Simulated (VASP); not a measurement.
Wanted: the native input for a VASP 6.6.1 run.

| Item | Value |
| --- | --- |
| Task | relaxation of the atoms |
| Functional | PBE |
| Potentials or basis | VASP PAW PBE potentials, release 64 (Si, Ti_sv) |
| Cutoff | 520 eV |
| k mesh | 2 × 2 × 2 |
| Occupations | fermi-dirac, width 0.05 eV |
| Spin | no spin polarisation |
| Dipole correction | no |
| Further INCAR settings | LREAL = Auto; ALGO = Normal; EDIFF = 1e-06; IBRION = 2; EDIFFG = -0.08; NSW = 45 |

The structure of TiSi16 (a cell with a defect) lies in POSCAR:

```
TiSi16
1.0
    0.0000000000      5.4300000000      5.4300000000
    5.4300000000      0.0000000000      5.4300000000
    5.4300000000      5.4300000000      0.0000000000
Si Ti
16 1
Direct
    0.0000000000      0.0000000000      0.0000000000
    0.1250000000      0.1250000000      0.1250000000
    0.0000000000      0.0000000000      0.5000000000
    0.1250000000      0.1250000000      0.6250000000
    0.0000000000      0.5000000000      0.0000000000
    0.1250000000      0.6250000000      0.1250000000
    0.0000000000      0.5000000000      0.5000000000
    0.1250000000      0.6250000000      0.6250000000
    0.5000000000      0.0000000000      0.0000000000
    0.6250000000      0.1250000000      0.1250000000
    0.5000000000      0.0000000000      0.5000000000
    0.6250000000      0.1250000000      0.6250000000
    0.5000000000      0.5000000000      0.0000000000
    0.6250000000      0.6250000000      0.1250000000
    0.5000000000      0.5000000000      0.5000000000
    0.6250000000      0.6250000000      0.6250000000
    0.8793902000      0.8718900000      0.8697262000
```

The input as run:

INCAR

```
SYSTEM = TiSi16
ALGO = Normal
EDIFF = 1E-6
EDIFFG = -0.08
ENCUT = 520
GGA = PE
IBRION = 2
ISIF = 2
ISMEAR = -1
LASPH = .True.
LCHARG = .False.
LREAL = Auto
LWAVE = .False.
NELM = 80
NSW = 45
PREC = Accurate
SIGMA = 0.05
```

KPOINTS

```
k-points
0
Gamma
  2 2 2
  0 0 0
```

Potentials or basis: VASP PAW PBE potentials, release 64 (Si, Ti_sv).

Launch:

```sh
$ cat potpaw_PBE.64/Si/POTCAR potpaw_PBE.64/Ti_sv/POTCAR > POTCAR
$ mpirun -np 1 vasp_std > vasp.out
```

It gave:

```yaml
Energy_gained_by_relaxing: 21.9 meV/atom
Ionic_steps: 6
Pressure_after_relaxing: 4.0 GPa
Largest_force_after_relaxing: 0.026 eV/Å
Band_gap_on_the_k_mesh: zero (bands 38 and 39 overlap by 0.43 eV)
```

Caveat: the k points lie up to 0.50 Å⁻¹ apart.

It took 13 min on 1 thread of Intel(R) Xeon(R) Platinum 8488C (Sapphire Rapids), on a shared host, peak memory 0.56 GiB.
